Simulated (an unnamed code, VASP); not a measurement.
## Two plane-wave programs on C

```
CELL_PARAMETERS angstrom
1.22792 0.70894 3.51908
-1.22792 0.70894 3.51908
0.00000 -1.41788 3.51908
ATOMIC_POSITIONS crystal
C 0.21873 0.34057 0.92916
C 0.78127 0.65943 0.07084
```

Change from the starting cell: all atoms moved at random, sigma 0.25 Å a component.

Alike in both runs: task single point; functional r2SCAN; k mesh 12 × 12 × 12; occupations gaussian, width 0.05 eV; no spin polarisation.

|  | VASP | unnamed code |
| --- | --- | --- |
| version | VASP 6.6.1 | unnamed code |
| potentials or method | VASP PAW PBE potentials, release 64 (C) | scalar-relativistic, plane waves, PAW |
| plane-wave cutoff (eV) | 660 | 500 |
| valence electrons in the cell | 8 | 8 |

|  | VASP | unnamed code | unnamed code less VASP |
| --- | --- | --- | --- |
| gap on the k mesh at the Fermi level (eV) | 0.39 | 0.38 | -0.016 |
| least direct gap on the mesh (eV) | 0.90 | 0.88 | -0.030 |
| rms of the force components (eV/Å) | 32.428 | 31.365 | -1.0631 |

VASP's potentials were made for PBE, not for r2SCAN. Atom by atom the forces differ by 1.064 eV/Å (rms over components).

Run times:

- unnamed code: 17 s of wall time on 1 thread of an Intel Xeon Platinum 8259CL (Skylake/Cascade Lake), started by `dft run input.yaml --threads 1 --pin off --max-ram 2560MiB --backend cpu --events-out ev --progress --plain --runs-dir out`.

Each run was timed once on a shared host, so it is rough. A run may also have computed things that aren't shown. The unnamed code was a development build.
